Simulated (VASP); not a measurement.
Here is a VASP 6.6.1 calculation.

The input INCAR:

```
SYSTEM = Te2Mo
PREC = Accurate ; ENCUT = 520
EDIFF = 1E-6 ; ISMEAR = -1
SIGMA = 0.05 ; LREAL = .False.
LASPH = .True. ; NELM = 100
ALGO = Normal ; ISIF = 2
LWAVE = .False. ; LCHARG = .False.
GGA = B5 ; ALDAX = 1.0
AGGAX = 1.0 ; AGGAC = 1.0
ALDAC = 0.0 ; IVDW = 12
VDW_S6 = 1.0 ; VDW_S8 = 2.6996
VDW_A1 = 0.4298 ; VDW_A2 = 4.2359
NBANDS = 35
```

The input KPOINTS:

```
regular mesh
0
Gamma
  4 8 1
  0 0 0
```

Contents of POSCAR:

```
Te2Mo
1.0
    6.3616090156      0.0000000000      0.0000000000
    0.0000000000      3.4804030600      0.0000000000
   -0.0857412231      0.0000000000     36.1758904685
Te Mo
4 2
Direct
    0.4292511000      0.7500000000      0.5407035800
    0.5707489000      0.2500000000      0.4592964200
    0.9208478700      0.2500000000      0.5565273200
    0.0791521300      0.7500000000      0.4434726800
    0.1813475600      0.2500000000      0.4974653700
    0.8186524400      0.7500000000      0.5025346300
```

Potentials or basis: VASP PAW PBE potentials, release 64 (Te, Mo_sv).

Launch:

```sh
$ cat potpaw_PBE.64/Te/POTCAR potpaw_PBE.64/Mo_sv/POTCAR > POTCAR
$ mpirun -np 1 vasp_std > vasp.out
```

**Question.** What does it give for the largest force?

**Answer.** 0.515 eV/Å.

**Question.** What does it give for the dispersion energy per atom?

**Answer.** -0.951 eV.

**Question.** Predict the band gap on the k mesh.

**Answer.** Zero (bands 26 and 27 overlap by 0.17 eV).

Forces in eV/Å, atoms in the order of the input:
```
Te   0.011  0.000  0.306
Te  -0.011  0.000 -0.306
Te  -0.027  0.000  0.515
Te   0.027  0.000 -0.515
Mo   0.175  0.000  0.048
Mo  -0.175  0.000 -0.048
```

Caveat: there is no dipole correction, which matters where the two faces differ; the PAW data sets were made with another functional, which shifts forces and pressure a little; spin-orbit coupling is left out, which moves the levels of the heavy elements.

Cost: the BLYP+D3(BJ) single point behind this (6 atoms in its input) needed 10 min of wall time on one MPI rank of Intel Xeon 6975P-C (Granite Rapids). The host was shared with other jobs.
